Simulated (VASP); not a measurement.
# Sn2GeO3 in VASP: further runs

The runs below take Sn2GeO3 through single point, with PBE.

Program: VASP 6.6.1. These are calculated values, not measurements. Logs are shortened: lines on timing, memory, paths and dates and some standing lists are left out, and cuts for length are marked.

### Step 1. The cell of the first run

The structure is orthorhombic, space group Pmn2_1 (No. 31). Conventional cell: a = 3.498 Å, b = 14.898 Å, c = 4.189 Å, α = 90.00°, β = 90.00°, γ = 90.00°. Within 2.9 Å of Sn (site symmetry m) lie 4 O at 2.20 to 2.32 Å. Within 2.9 Å of Sn (site symmetry m) lie 4 O at 2.20 to 2.32 Å. Within 2.5 Å of Ge (site symmetry m) lie 3 O at 1.90 to 2.07 Å. O (site symmetry m) has 4 Sn at 2.20 to 2.32 Å and 4 O at 2.75 Å within 2.9 Å. O (site symmetry m) has 4 Sn at 2.20 to 2.32 Å and 4 O at 2.75 Å within 2.9 Å. Within 2.5 Å of O (site symmetry m) lie 3 Ge at 1.90 to 2.07 Å.

### Step 2. Single point, PBE

INCAR reads:

```
SYSTEM = Sn2GeO3
  PREC = Accurate
  ENCUT = 520
  EDIFF = 1E-6
  ISMEAR = 0
  SIGMA = 0.1
  LREAL = .FALSE.
  LASPH = .TRUE.
  NELM = 60
  ALGO = Normal
  ISIF = 2
  LWAVE = .FALSE.
  LCHARG = .FALSE.
  GGA = PE
  NBANDS = 72
```

KPOINTS reads:

```
regular mesh
0
G
  4 4 1
  0 0 0
```

POSCAR reads:

```
Sn2GeO3
1.0
   -3.4978620000      0.0000000000      0.0000000000
    0.0000000000      0.0000000000     -4.1885671000
    0.0000000000    -14.8982452000      0.0000000000
Sn Ge O
4 2 6
Direct
    0.0000000000      0.9929780000      0.0969490000
    0.0000000000      0.9920080000      0.7471690000
    0.5000000000      0.4929780000      0.9030510000
    0.5000000000      0.4920080000      0.2528310000
    0.0000000000      0.0726250000      0.4323470000
    0.5000000000      0.5726250000      0.5676530000
    0.0000000000      0.4929570000      0.1634470000
    0.0000000000      0.4933330000      0.8137810000
    0.0000000000      0.4561460000      0.5007790000
    0.5000000000      0.9933330000      0.1862190000
    0.5000000000      0.9929570000      0.8365530000
    0.5000000000      0.9561460000      0.4992210000
```

Potentials or basis: VASP PAW PBE potentials, release 64 (Sn_d, Ge_d, O).

Started as:

```
cat potpaw_PBE.64/Sn_d/POTCAR potpaw_PBE.64/Ge_d/POTCAR potpaw_PBE.64/O/POTCAR > POTCAR
mpirun -np 1 vasp_std > vasp.out
```

OUTCAR:

```text
SYSTEM = Sn2GeO3
   PREC = Accurate
   ENCUT = 520
   EDIFF = 1E-6
   ISMEAR = 0
   LREAL = .FALSE.
   LASPH = .TRUE.
   NELM = 60
   ISIF = 2
   GGA = PE

 ion  position               nearest neighbor table
   1  0.000  0.993  0.097-  10 2.20  10 2.20   7 2.32   7 2.32   4 3.58   4 3.58   4 3.59   4 3.59

   2  0.000  0.992  0.747-  11 2.20  11 2.20   8 2.31   8 2.32   3 3.58   3 3.58   3 3.59   3 3.59

   3  0.500  0.493  0.903-   8 2.20   8 2.20  11 2.32  11 2.32   2 3.58   2 3.58   2 3.59   2 3.59

   4  0.500  0.492  0.253-   7 2.20   7 2.20  10 2.31  10 2.32   1 3.58   1 3.58   1 3.59   1 3.59

   5  0.000  0.073  0.432-   9 1.90  12 2.07  12 2.07
   6  0.500  0.573  0.568-  12 1.90   9 2.07   9 2.07
   7  0.000  0.493  0.163-   4 2.20   4 2.20   1 2.32   1 2.32
   8  0.000  0.493  0.814-   3 2.20   3 2.20   2 2.31   2 2.32
   9  0.000  0.456  0.501-   5 1.90   6 2.07   6 2.07
  10  0.500  0.993  0.186-   1 2.20   1 2.20   4 2.31   4 2.32
  11  0.500  0.993  0.837-   2 2.20   2 2.20   3 2.32   3 2.32
  12  0.500  0.956  0.499-   6 1.90   5 2.07   5 2.07

  LATTYP: Found a simple orthorhombic cell.
 ALAT       =     3.4978620000
 B/A-ratio  =     1.1974649372
 C/A-ratio  =     4.2592432749

  Lattice vectors:

 A1 = (  -3.4978620000,   0.0000000000,   0.0000000000)
 A2 = (   0.0000000000,   0.0000000000,  -4.1885671000)
 A3 = (   0.0000000000, -14.8982452000,   0.0000000000)

Analysis of symmetry for initial positions (statically):
=====================================================================
 Subroutine PRICEL returns:
 Original cell was already a primitive cell.

 Routine SETGRP: Setting up the symmetry group for a
 simple orthorhombic supercell.

 Subroutine GETGRP returns: Found  4 space group operations
 (whereof  2 operations were pure point group operations)
 out of a pool of  8 trial point group operations.

The static configuration has the point symmetry C_1h.
 The point group associated with its full space group is C_2v.

Analysis of symmetry for dynamics (positions and initial velocities):
=====================================================================
 Subroutine PRICEL returns:
 Original cell was already a primitive cell.

 Routine SETGRP: Setting up the symmetry group for a
 simple orthorhombic supercell.

 Subroutine GETGRP returns: Found  4 space group operations
 (whereof  2 operations were pure point group operations)
 out of a pool of  8 trial point group operations.

The dynamic configuration has the point symmetry C_1h.
 The point group associated with its full space group is C_2v.
[... 116 lines left out ...]
   EMIN   =  10.00;   EMAX   =-10.00  energy-range for DOS
   EFERMI =   0.00;   METHOD = LEGACY
   ISMEAR =     0;   SIGMA  =   0.10  broadening in eV -4-tet -1-fermi 0-gaus
   EFERMI_NEDOS =   21; number of points for ismear=-14 and -15
   IALGO  =     38    algorithm
   IMIX   =      4    mixing-type and parameters
     AMIX     =   0.40;   BMIX     =  1.00
     AMIX_MAG =   1.60;   BMIX_MAG =  1.00
  volume/ion in A,a.u.               =      18.19       122.75
  Fermi-wavevector in a.u.,A,eV,Ry     =   1.341120  2.534348 24.471461  1.798602
  Thomas-Fermi vector in A             =   2.469378
   LORBIT       =      0    0 simple, 1 ext, 2 COOP (PROOUT), +10 PAW based schemes
   GGA     = PE    functional components
   LHFCALC =     F    Hartree Fock is set to
   AEXX    =    0.0000 exact exchange contribution
   IVDW    =     0    specifies the selected vdW correction
   LEPSILON=     F    determine dielectric tensor
   LRPA    =     F    only Hartree local field effects (RPA)
 non-spin polarized calculation
 Gauss-broadening in eV      SIGMA  =   0.10
  energy-cutoff  :      520.00
  volume of cell :      218.27
 maximum number of plane-waves:      5892
 NGX is ok and might be reduce to    28
   NGX = 13   NGY = 15   NGZ = 55

 number of electron     119.9999991 magnetization

 Free energy of the ion-electron system (eV)
  ---------------------------------------------------
  ext. energy  EPLUGINS =         0.00000000
  ---------------------------------------------------
  free energy    TOTEN  =       -68.63932530 eV

  energy without entropy =      -68.63932530  energy(sigma->0) =      -68.63932530

 E-fermi :   5.6742     XC(G=0):  -9.7947

 val. band max:        5.1901677150   @ k =   0.2500   0.0000   0.0000
 cond. band min:       6.1417384539   @ k =   0.5000   0.5000   0.0000
 fundamental gap:      0.9515707389
 Fermi energy:         5.6741689437

 k-point     1 :       0.0000    0.0000    0.0000
  band No.  band energies     occupation
      1     -19.4969      2.00000
      2     -19.4083      2.00000
      3     -19.4063      2.00000
      4     -19.3967      2.00000
      5     -19.3919      2.00000
      6     -19.3486      2.00000
[... 664 lines left out ...]
     71      10.5015      0.00000
     72      10.5019      0.00000

------------------------ aborting loop because EDIFF is reached ----------------------------------------

  FORCE on cell =-STRESS in cart. coord.  units (eV):
  Direction    XX          YY          ZZ          XY          YZ          ZX
  --------------------------------------------------------------------------------------
  -------------------------------------------------------------------------------------
  Total        0.1475123      0.3365770      0.2296960      0.0000000      0.0000000      0.0000000
  in kB        1.0827683      2.4705395      1.6860121      0.0000000      0.0000000      0.0000000
  external PRESSURE =       1.7464400 kB  Pullay stress =       0.0000000 kB

 VOLUME and BASIS-vectors are now :
 -----------------------------------------------------------------------------
  energy-cutoff  :      520.00
  volume of cell :      218.27
      direct lattice vectors                 reciprocal lattice vectors
    -3.497862000  0.000000000  0.000000000    -0.285888923  0.000000000  0.000000000
     0.000000000  0.000000000 -4.188567100     0.000000000  0.000000000 -0.238745131
     0.000000000-14.898245200  0.000000000     0.000000000 -0.067121999  0.000000000

 POSITION                                       TOTAL-FORCE (eV/Angst)
 -----------------------------------------------------------------------------------
      0.00000     -1.44437     -4.15915         0.000000      0.069743      0.000419
      0.00000    -11.13151     -4.15509         0.000000      0.083025     -0.001389
     -1.74893    -13.45388     -2.06487         0.000000     -0.069743      0.000419
     -1.74893     -3.76674     -2.06081         0.000000     -0.083025     -0.001389
      0.00000     -6.44121     -0.30419         0.000000      0.045892      0.003738
     -1.74893     -8.45703     -2.39848         0.000000     -0.045892      0.003738
      0.00000     -2.43507     -2.06478         0.000000      0.027989      0.002432
      0.00000    -12.12391     -2.06636         0.000000      0.018463     -0.001015
      0.00000     -7.46073     -1.91060         0.000000      0.006748     -0.004185
     -1.74893     -2.77434     -4.16064         0.000000     -0.018463     -0.001015
     -1.74893    -12.46317     -4.15907         0.000000     -0.027989      0.002432
     -1.74893     -7.43752     -4.00488         0.000000     -0.006748     -0.004185
 -----------------------------------------------------------------------------------
    total drift:                               -0.000000      0.000024     -0.000992

  FREE ENERGIE OF THE ION-ELECTRON SYSTEM (eV)
  ---------------------------------------------------
  free  energy   TOTEN  =       -68.6393252953 eV

  energy  without entropy=      -68.6393252953  energy(sigma->0) =      -68.63932530
```

OSZICAR:

```text
N       E                     dE             d eps       ncg     rms          rms(c)
DAV:   1     0.180503284992E+04    0.18050E+04   -0.54996E+04  1648   0.317E+03
DAV:   2     0.397185493543E+03   -0.14078E+04   -0.13385E+04  1304   0.101E+03
DAV:   3    -0.233097700706E+02   -0.42050E+03   -0.40609E+03  1392   0.313E+02
DAV:   4    -0.770581411777E+02   -0.53748E+02   -0.52787E+02  1512   0.119E+02
DAV:   5    -0.794291996379E+02   -0.23711E+01   -0.23566E+01  1504   0.253E+01    0.196E+01
DAV:   6    -0.685236422741E+02    0.10906E+02   -0.53638E+01  1792   0.519E+01    0.792E+00
DAV:   7    -0.687111194563E+02   -0.18748E+00   -0.70035E+00  1440   0.103E+01    0.461E+00
DAV:   8    -0.686785251855E+02    0.32594E-01   -0.13995E+00  1928   0.573E+00    0.166E+00
DAV:   9    -0.686353941880E+02    0.43131E-01   -0.29810E-01  2016   0.354E+00    0.471E-01
DAV:  10    -0.686381363153E+02   -0.27421E-02   -0.33918E-02  1552   0.102E+00    0.211E-01
DAV:  11    -0.686399416477E+02   -0.18053E-02   -0.59927E-03  1736   0.335E-01    0.195E-01
DAV:  12    -0.686392775946E+02    0.66405E-03   -0.32747E-03  1824   0.317E-01    0.230E-02
DAV:  13    -0.686393385081E+02   -0.60913E-04   -0.48436E-04  1432   0.801E-02    0.386E-02
DAV:  14    -0.686393246525E+02    0.13856E-04   -0.48031E-05  1784   0.643E-02    0.140E-02
DAV:  15    -0.686393255644E+02   -0.91188E-06   -0.22332E-05  1664   0.214E-02    0.238E-03
DAV:  16    -0.686393252953E+02    0.26908E-06   -0.17228E-06   960   0.132E-02
   1 F= -.68639325E+02 E0= -.68639325E+02  d E =-.273085E-11
```

Run time: 2 min. Hardware: 1 thread of Intel Xeon Platinum 8559C (Emerald Rapids), shared host; peak memory 0.36 GiB.

What came out:

| Property | Result |
| --- | --- |
| Free energy | -68.6393 eV |
| Pressure | 0.2 GPa |
| Largest force | 0.083 eV/Å |
| Band gap on the k mesh | 0.95 eV (least direct gap 1.75 eV) |

Forces on the atoms (eV/Å):
```
Sn   0.000  0.070  0.000
Sn   0.000  0.083 -0.001
Sn   0.000 -0.070  0.000
Sn   0.000 -0.083 -0.001
Ge   0.000  0.046  0.004
Ge   0.000 -0.046  0.004
O    0.000  0.028  0.002
O    0.000  0.018 -0.001
O    0.000  0.007 -0.004
O    0.000 -0.018 -0.001
O    0.000 -0.028  0.002
O    0.000 -0.007 -0.004
```

Levels at points of the mesh, in eV from the valence-band top:
| k point | band 57 | band 58 | band 59 | band 60 | band 61 | band 62 | band 63 | band 64 |
| --- | --- | --- | --- | --- | --- | --- | --- | --- |
| (0.00, 0.00, 0.00) | -2.13 | -1.04 | -0.92 | -0.30 | 1.45 | 2.07 | 2.32 | 2.99 |
| (0.50, 0.00, 0.00) | -1.46 | -1.46 | -1.31 | -1.31 | 2.48 | 2.48 | 2.57 | 2.57 |
| (0.00, 0.50, 0.00) | -1.82 | -1.82 | -1.35 | -1.35 | 2.43 | 2.43 | 2.79 | 2.79 |
| (0.50, 0.50, 0.00) | -1.58 | -1.58 | -1.35 | -1.35 | 0.95 | 0.95 | 1.91 | 1.91 |

Caveat: the k points lie up to 0.45 Å⁻¹ apart; spin-orbit coupling is left out, which moves the levels of the heavy elements; an odd mesh through Γ misses points on the zone boundary, where band edges can lie.

### Step 3. Single point, PBE

INCAR reads:

```
SYSTEM = Sn2GeO3
PREC = Accurate ; ENCUT = 520
EDIFF = 1E-6 ; ISMEAR = 0
SIGMA = 0.1 ; LREAL = .FALSE.
LASPH = .TRUE. ; NELM = 80
ALGO = Normal ; ISIF = 2
LWAVE = .FALSE. ; LCHARG = .TRUE.
GGA = PE ; LELF = .TRUE.
LVHAR = .TRUE. ; NBANDS = 72
```

KPOINTS reads:

```
Automatic mesh
0
G
  4 4 1
  0 0 0
```

POSCAR reads:

```
Sn2GeO3
1.0
   -3.4867102200     -0.0017673676     -0.0005718575
   -0.0005925753     -0.0084640228     -4.1969528946
   -0.0071504330    -14.9246376689     -0.0304254820
Sn Ge O
4 2 6
Direct
    0.0003478970      0.9950016268      0.0972509306
    0.0002284014      0.9958760034      0.7473909057
    0.4995961661      0.4946489366      0.9029785380
    0.4997534795      0.4917732309      0.2528145191
    0.0004350977      0.0710405029      0.4320149862
    0.4996962889      0.5693613121      0.5675119698
    0.0001512196      0.4940272442      0.1632784826
   -0.0000093778      0.4962703014      0.8135854724
    0.0000577392      0.4510131963      0.5010618331
    0.4999656195      0.9942342757      0.1866757507
    0.4998319673      0.9957175180      0.8369669643
    0.4999455016      0.9511298518      0.4984696475
```

Potentials or basis: VASP PAW PBE potentials, release 64 (Sn_d, Ge_d, O).

Started as:

```
cat potpaw_PBE.64/Sn_d/POTCAR potpaw_PBE.64/Ge_d/POTCAR potpaw_PBE.64/O/POTCAR > POTCAR
mpirun -np 1 vasp_std > vasp.out
```

Run time: 2.3 min. Hardware: 1 thread of Intel Xeon Platinum 8559C (Emerald Rapids), shared host; peak memory 0.37 GiB.

The run converged. Its results:

| Property | Result |
| --- | --- |
| Free energy | -68.6392 eV |
| Pressure | 0.2 GPa |
| Largest force | 0.084 eV/Å |
| Band gap on the k mesh | 0.94 eV (least direct gap 1.74 eV) |

Forces on the atoms (eV/Å):
```
Sn   0.000  0.078  0.000
Sn   0.001  0.084  0.001
Sn  -0.001 -0.078  0.000
Sn   0.000 -0.083 -0.002
Ge   0.001  0.058  0.002
Ge  -0.001 -0.062  0.006
O    0.000  0.026  0.002
O    0.000  0.024  0.002
O    0.001  0.022 -0.006
O    0.000 -0.023  0.000
O    0.000 -0.024  0.003
O   -0.001 -0.022 -0.008
```

Levels at points of the mesh, in eV from the valence-band top:
```csv
k point,band 57,band 58,band 59,band 60,band 61,band 62,band 63,band 64
"(0.00, 0.00, 0.00)",-2.13,-1.06,-0.93,-0.29,1.45,2.08,2.34,2.98
"(0.50, 0.00, 0.00)",-1.46,-1.46,-1.31,-1.30,2.45,2.46,2.55,2.56
"(0.00, 0.50, 0.00)",-1.84,-1.81,-1.40,-1.36,2.40,2.42,2.77,2.79
"(0.50, 0.50, 0.00)",-1.57,-1.57,-1.35,-1.34,0.94,0.95,1.88,1.89
```

Caveat: the k points lie up to 0.45 Å⁻¹ apart; spin-orbit coupling is left out, which moves the levels of the heavy elements; an odd mesh through Γ misses points on the zone boundary, where band edges can lie.
